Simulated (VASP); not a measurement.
# CuCl (R3m) in VASP: settings compared

The runs below take CuCl through single point, with LDA, PBE, PBEsol.

Everything below comes from runs of VASP 6.6.1. Logs are shortened: lines on timing, memory, paths and dates and some standing lists are left out, and cuts for length are marked.

## 1. The cell of the first run

Symmetry: R3m, No. 160, trigonal system. Conventional cell: a = 3.811 Å, b = 3.811 Å, c = 9.163 Å, α = 90.00°, β = 90.00°, γ = 120.00°. Within 3.1 Å of Cu (site symmetry 3m) lie 4 Cl at 2.31 to 2.34 Å. Cl (site symmetry 3m) has 4 Cu at 2.31 to 2.34 Å within 3.1 Å.

## 2. Single point, LDA

The input, INCAR:

```
SYSTEM = CuCl
PREC = Accurate ; ENCUT = 600
EDIFF = 1E-6 ; ISMEAR = 0
SIGMA = 0.1 ; LREAL = .FALSE.
LASPH = .TRUE. ; NELM = 120
ALGO = Normal ; ISIF = 2
LWAVE = .FALSE. ; LCHARG = .FALSE.
NELECT = 17.9 ; NBANDS = 16
GGA_COMPAT = .FALSE.
```

The input, KPOINTS:

```
Automatic mesh
0
G
  3 3 3
  0 0 0
```

The input, POSCAR:

```
CuCl
1.0
    1.9052976451      1.1000241083      3.0543332198
   -1.9052976451      1.1000241083      3.0543332198
    0.0000000000     -2.2000482165      3.0543332198
Cu Cl
1 1
Direct
    0.0113060300      0.0113060300      0.0113060300
    0.7556926400      0.7556926400      0.7556926400
```

Potentials or basis: VASP PAW LDA potentials, release 64 (Cu, Cl).

The run is started by

```console
> cat potpaw_LDA.64/Cu/POTCAR potpaw_LDA.64/Cl/POTCAR > POTCAR
> mpirun -np 1 vasp_std > vasp.out
```

OUTCAR:

```text
SYSTEM = CuCl
   PREC = Accurate
   ENCUT = 600
   EDIFF = 1E-6
   ISMEAR = 0
   LREAL = .FALSE.
   LASPH = .TRUE.
   NELM = 120
   ISIF = 2
   NELECT = 17.9

 ion  position               nearest neighbor table
   1  0.011  0.011  0.011-   2 2.31   2 2.31   2 2.31   2 2.34
   2  0.756  0.756  0.756-   1 2.31   1 2.31   1 2.31   1 2.34

  LATTYP: Found a trigonal (rhomboedric) cell.
 ALAT       =     3.7641949435
 COS(alpha) =     0.4875972604

  Lattice vectors:

 A1 = (   1.9052976451,   1.1000241083,   3.0543332198)
 A2 = (  -1.9052976451,   1.1000241083,   3.0543332198)
 A3 = (   0.0000000000,  -2.2000482165,   3.0543332198)

Analysis of symmetry for initial positions (statically):
=====================================================================
 Subroutine PRICEL returns:
 Original cell was already a primitive cell.

 Routine SETGRP: Setting up the symmetry group for a
 trigonal (rhombohedral) supercell.

 Subroutine GETGRP returns: Found  6 space group operations
 (whereof  6 operations were pure point group operations)
 out of a pool of 12 trial point group operations.

The static configuration has the point symmetry C_3v.

Analysis of symmetry for dynamics (positions and initial velocities):
=====================================================================
 Subroutine PRICEL returns:
 Original cell was already a primitive cell.

 Routine SETGRP: Setting up the symmetry group for a
 trigonal (rhombohedral) supercell.

 Subroutine GETGRP returns: Found  6 space group operations
 (whereof  6 operations were pure point group operations)
 out of a pool of 12 trial point group operations.

The dynamic configuration has the point symmetry C_3v.

 Subroutine INISYM returns: Found  6 space group operations
 (whereof  6 operations are pure point group operations),
 and found     1 'primitive' translations

----------------------------------------------------------------------------------------

                                     Primitive cell

  volume of cell :      38.4090

  direct lattice vectors                    reciprocal lattice vectors
     1.905297645  1.100024108  3.054333220     0.262426189  0.151511831  0.109134567
    -1.905297645  1.100024108  3.054333220    -0.262426189  0.151511831  0.109134567
     0.000000000 -2.200048216  3.054333220     0.000000000 -0.303023662  0.109134567

  length of vectors
[... 62 lines left out ...]
   NELM   =    120;   NELMIN=  2; NELMDL= -5     # of ELM steps
   EDIFF  = 0.1E-05   stopping-criterion for ELM
   LREAL  =      F    real-space projection
   EDIFFG = 0.1E-04   stopping-criterion for IOM
   NSW    =      0    number of steps for IOM
   IBRION =     -1    ionic relax: 0-MD 1-quasi-New 2-CG
   NFREE  =      0    steps in history (QN), initial steepest desc. (CG)
   ISIF   =      2    stress and relaxation
   ISYM   =      2    0-nonsym 1-usesym 2-fastsym
   POTIM  = 0.5000    time-step for ionic-motion
   TEBEG  =    0.0;   TEEND  =   0.0 temperature during run
   PSTRESS=    0.0 pullay stress
   NELECT =      17.9000    total number of electrons
   NUPDOWN=      -1.0000    fix difference up-down
   EMIN   =  10.00;   EMAX   =-10.00  energy-range for DOS
   EFERMI =   0.00;   METHOD = LEGACY
   ISMEAR =     0;   SIGMA  =   0.10  broadening in eV -4-tet -1-fermi 0-gaus
   EFERMI_NEDOS =   21; number of points for ismear=-14 and -15
   IALGO  =     38    algorithm
   IMIX   =      4    mixing-type and parameters
     AMIX     =   0.40;   BMIX     =  1.00
     AMIX_MAG =   1.60;   BMIX_MAG =  1.00
  volume/ion in A,a.u.               =      19.20       129.60
  Fermi-wavevector in a.u.,A,eV,Ry     =   1.269253  2.398541 21.919037  1.611004
  Thomas-Fermi vector in A             =   2.402304
   LORBIT       =      0    0 simple, 1 ext, 2 COOP (PROOUT), +10 PAW based schemes
   GGA     = CA    functional components
   LHFCALC =     F    Hartree Fock is set to
   AEXX    =    0.0000 exact exchange contribution
   IVDW    =     0    specifies the selected vdW correction
   LEPSILON=     F    determine dielectric tensor
   LRPA    =     F    only Hartree local field effects (RPA)
 non-spin polarized calculation
 Gauss-broadening in eV      SIGMA  =   0.10
  energy-cutoff  :      600.00
  volume of cell :       38.41
 maximum number of plane-waves:      1290
 NGX is ok and might be reduce to    30
   NGX = 15   NGY = 15   NGZ = 15

 number of electron      17.8999993 magnetization

 Free energy of the ion-electron system (eV)
  ---------------------------------------------------
  ext. energy  EPLUGINS =         0.00000000
  ---------------------------------------------------
  free energy    TOTEN  =        -8.05222976 eV

  energy without entropy =       -8.04631111  energy(sigma->0) =       -8.04927044

 E-fermi :   3.6981     XC(G=0):  -9.9970

 val. band max:        3.6564367689   @ k =   0.0000   0.0000   0.0000
 cond. band min:       3.7045058173   @ k =   0.0000   0.0000   0.0000
 fundamental gap:      0.0480690484
 Fermi energy:         3.6981027762

 k-point     1 :       0.0000    0.0000    0.0000
  band No.  band energies     occupation
      1     -13.0753      2.00000
      2      -1.2049      2.00000
      3      -1.2049      2.00000
      4      -1.0314      2.00000
      5       2.0063      2.00000
      6       2.0063      2.00000
[... 91 lines left out ...]
      3      -1.9729      2.00000
      4      -1.1850      2.00000
      5       1.8206      2.00000
      6       2.0205      2.00000
[... 8 lines left out ...]
     15      15.6479      0.00000
     16      19.5361      0.00000

------------------------ aborting loop because EDIFF is reached ----------------------------------------

  FORCE on cell =-STRESS in cart. coord.  units (eV):
  Direction    XX          YY          ZZ          XY          YZ          ZX
  --------------------------------------------------------------------------------------
  -------------------------------------------------------------------------------------
  Total       -2.1110173     -2.1110173     -1.9053308      0.0000000     -0.0000000      0.0000000
  in kB      -88.0581744    -88.0581744    -79.4782449      0.0000000     -0.0000000      0.0000000
  external PRESSURE =     -85.1981979 kB  Pullay stress =       0.0000000 kB

 VOLUME and BASIS-vectors are now :
 -----------------------------------------------------------------------------
  energy-cutoff  :      600.00
  volume of cell :       38.41
      direct lattice vectors                 reciprocal lattice vectors
     1.905297645  1.100024108  3.054333220     0.262426189  0.151511831  0.109134567
    -1.905297645  1.100024108  3.054333220    -0.262426189  0.151511831  0.109134567
     0.000000000 -2.200048216  3.054333220     0.000000000 -0.303023662  0.109134567

 POSITION                                       TOTAL-FORCE (eV/Angst)
 -----------------------------------------------------------------------------------
      0.00000      0.00000      0.10360         0.000000     -0.000000     -0.021761
      0.00000      0.00000      6.92441         0.000000      0.000000      0.021761
 -----------------------------------------------------------------------------------
    total drift:                                0.000000     -0.000000      0.000220

  FREE ENERGIE OF THE ION-ELECTRON SYSTEM (eV)
  ---------------------------------------------------
  free  energy   TOTEN  =        -8.0522297636 eV

  energy  without entropy=       -8.0463111108  energy(sigma->0) =       -8.04927044
```

stdout:

```text
POSCAR found type information on POSCAR CuCl
 POSCAR found :  2 types and       2 ions
 scaLAPACK will be used
 LDA part: xc-table for (Slater(with rela. corr.)+CA(PZ))
 , standard interpolation
 POSCAR, INCAR and KPOINTS ok, starting setup
 FFT: planning ... GRIDC
 FFT: planning ... GRID_SOFT
 FFT: planning ... GRID
 WAVECAR not read
 entering main loop
 the old and the new charge density differ
 old charge density:    18.00000 new   17.90000
    0.703E+00
```

It took 10 s on 1 thread of Intel Xeon 8259CL, shared host; peak memory 0.14 GiB.

What came out:

```
Free energy   : -8.0522 eV
Largest force : 0.022 eV/Å
```

Forces in eV/Å, atoms in the order of the input:
```
Cu   0.000  0.000 -0.022
Cl   0.000  0.000  0.022
```

Levels at points of the mesh, in eV from the Fermi level:
```tsv
k point	band 6	band 7	band 8	band 9	band 10	band 11	band 12	band 13
(0.00, 0.00, 0.00)	-1.69	-0.04	0.01	0.01	0.68	6.79	6.79	7.08
```

Caveat: the k points lie up to 0.67 Å⁻¹ apart; the cell carries a net charge on a neutralising background, which shifts energy and pressure; the cell is charged against a uniform background, so pressure and absolute levels hang on convention; semilocal functionals often make such compounds metallic where correlation or magnetic order opens a gap, which also shifts bond lengths.

## 3. Single point, PBE

The input, INCAR:

```
PREC = Accurate ; ENCUT = 600
EDIFF = 1E-6 ; ISMEAR = 0
SIGMA = 0.1 ; LREAL = F
LASPH = T ; NELM = 120
ALGO = Normal ; ISIF = 2
LWAVE = F ; LCHARG = F
GGA = PE ; ISYM = 0
NBANDS = 16 ; GGA_COMPAT = F
```

The input, KPOINTS:

```
Automatic mesh
0
Gamma
  5 2 1
```

POSCAR is that of step 2.

Potentials or basis: VASP PAW PBE potentials, release 64 (Cu, Cl).

The run is started by

```console
> cat potpaw_PBE.64/Cu/POTCAR potpaw_PBE.64/Cl/POTCAR > POTCAR
> mpirun -np 1 vasp_std > vasp.out
```

It took 14 s on 1 thread of Intel Xeon 8259CL, shared host; peak memory 0.16 GiB.

It converged, with:

```
Free energy            : -4.8467 eV
Pressure               : 11.7 GPa
Largest force          : 1.869 eV/Å
Band gap on the k mesh : 0.54 eV, direct
```

Forces on the atoms (eV/Å):
```
Cu   0.234  1.466  1.137
Cl  -0.234 -1.466 -1.137
```

Stress tensor (GPa, compression positive):
```
 2.85 -0.75 -0.53
-0.75 15.06 -2.36
-0.53 -2.36 17.30
```

Levels at points of the mesh, in eV from the valence-band top:
| k point | band 7 | band 8 | band 9 | band 10 | band 11 | band 12 |
| --- | --- | --- | --- | --- | --- | --- |
| (0.00, 0.00, 0.00) | -0.08 | -0.03 | 0.00 | 0.54 | 6.54 | 6.60 |
| (0.00, 0.50, 0.00) | -1.57 | -0.74 | -0.63 | 2.93 | 6.88 | 7.11 |

Caveat: the k points lie up to 2.02 Å⁻¹ apart; forces of over 1 eV/Å act on the atoms, so gaps and moduli don't describe the material at rest.

## 4. Single point, PBE

The input, INCAR:

```
PREC = Accurate
ENCUT = 600
EDIFF = 1E-6
ISMEAR = 0
SIGMA = 0.47
LREAL = F
LASPH = T
NELM = 120
ALGO = Normal
ISIF = 2
LWAVE = F
LCHARG = T
GGA = PE
LELF = T
LVHAR = T
NBANDS = 16
GGA_COMPAT = F
```

The input, KPOINTS:

```
Automatic mesh
0
Gamma
  3 3 3
```

POSCAR is that of step 3.

The run is started by

```console
> cat potpaw_PBE.64/Cu/POTCAR potpaw_PBE.64/Cl/POTCAR > POTCAR
> mpirun -np 1 vasp_std > vasp.out
```

Run time: 17 s. Hardware: 1 thread of Intel Xeon 8259CL, shared host; peak memory 0.16 GiB.

Results (log left out):

| Property | Result |
| --- | --- |
| Free energy | -6.2613 eV |
| Pressure | 3.1 GPa |
| Largest force | 0.018 eV/Å |
| Band gap on the k mesh | 0.62 eV, direct |

Forces on the atoms (eV/Å):
```
Cu   0.000  0.000 -0.018
Cl   0.000  0.000  0.018
```

Stress tensor (GPa, compression positive):
```
3.01 0.00 0.00
0.00 3.01 0.00
0.00 0.00 3.27
```

Levels at points of the mesh, in eV from the valence-band top:
```csv
k point,band 5,band 6,band 7,band 8,band 9,band 10,band 11,band 12,band 13,band 14
"(0.00, 0.00, 0.00)",-1.62,-1.62,-0.07,0.00,0.00,0.62,6.67,6.67,6.96,11.80
```

Caveat: the k points lie up to 0.67 Å⁻¹ apart.

## 5. Single point, PBEsol

This run uses another cell than the first one, of 19.59 Å³/atom, 1.020 times its volume.

The input, INCAR:

```
PREC = Accurate
ENCUT = 600
EDIFF = 1E-6
ISMEAR = 1
SIGMA = 0.021
LREAL = F
LASPH = T
NELM = 120
ALGO = Normal
ISIF = 2
LWAVE = F
LCHARG = F
GGA = PS
NBANDS = 16
GGA_COMPAT = F
```

KPOINTS is that of step 4.

The input, POSCAR:

```
CuCl
1.0
    1.9179158780      1.1073092485      3.0745611816
   -1.9179158780      1.1073092485      3.0745611816
    0.0000000000     -2.2146184969      3.0745611816
Cu Cl
1 1
Direct
    0.0113060300      0.0113060300      0.0113060300
    0.7556926400      0.7556926400      0.7556926400
```

Potentials or basis: VASP PAW PBE potentials, release 64 (Cu, Cl).

The run is started by

```console
> cat potpaw_PBE.64/Cu/POTCAR potpaw_PBE.64/Cl/POTCAR > POTCAR
> mpirun -np 1 vasp_std > vasp.out
```

OUTCAR:

```text
PREC = Accurate
   ENCUT = 600
   EDIFF = 1E-6
   ISMEAR = 1
   LREAL = F
   LASPH = T
   NELM = 120
   ISIF = 2
   GGA = PS

 ion  position               nearest neighbor table
   1  0.011  0.011  0.011-   2 2.33   2 2.33   2 2.33   2 2.36
   2  0.756  0.756  0.756-   1 2.33   1 2.33   1 2.33   1 2.36

  LATTYP: Found a trigonal (rhomboedric) cell.
 ALAT       =     3.7891241133
 COS(alpha) =     0.4875972604

  Lattice vectors:

 A1 = (   1.9179158780,   1.1073092485,   3.0745611816)
[... 279 lines left out ...]

------------------------ aborting loop because EDIFF is reached ----------------------------------------

  FORCE on cell =-STRESS in cart. coord.  units (eV):
  Direction    XX          YY          ZZ          XY          YZ          ZX
  --------------------------------------------------------------------------------------
  -------------------------------------------------------------------------------------
  Total       -0.5903801     -0.5903801     -0.4415646      0.0000000     -0.0000000      0.0000000
  in kB      -24.1440118    -24.1440118    -18.0580969      0.0000000     -0.0000000      0.0000000
  external PRESSURE =     -22.1153735 kB  Pullay stress =       0.0000000 kB

 VOLUME and BASIS-vectors are now :
 -----------------------------------------------------------------------------
  energy-cutoff  :      600.00
  volume of cell :       39.18
      direct lattice vectors                 reciprocal lattice vectors
     1.917915878  1.107309249  3.074561182     0.260699651  0.150515014  0.108416556
    -1.917915878  1.107309249  3.074561182    -0.260699651  0.150515014  0.108416556
     0.000000000 -2.214618497  3.074561182     0.000000000 -0.301030027  0.108416556

 POSITION                                       TOTAL-FORCE (eV/Angst)
 -----------------------------------------------------------------------------------
      0.00000      0.00000      0.10428         0.000000     -0.000000     -0.008883
      0.00000      0.00000      6.97027         0.000000      0.000000      0.008883
 -----------------------------------------------------------------------------------
    total drift:                                0.000000     -0.000000     -0.000068

  FREE ENERGIE OF THE ION-ELECTRON SYSTEM (eV)
  ---------------------------------------------------
  free  energy   TOTEN  =        -6.9600534723 eV

  energy  without entropy=       -6.9601436621  energy(sigma->0) =       -6.96008354
```

Wall time 14 s (1 thread of Intel Xeon 8259CL, shared host); peak memory 0.16 GiB.

What came out:

| Property | Result |
| --- | --- |
| Free energy | -6.9601 eV |
| Pressure | -2.2 GPa |
| Largest force | 0.009 eV/Å |
| Band gap on the k mesh | 0.42 eV, direct |

Forces on the atoms (eV/Å):
```
Cu   0.000  0.000 -0.009
Cl   0.000  0.000  0.009
```

Caveat: the k points lie up to 0.67 Å⁻¹ apart; the PAW data sets were made with another functional, which shifts forces and pressure a little.

(Part 1 of 2 ends here.)
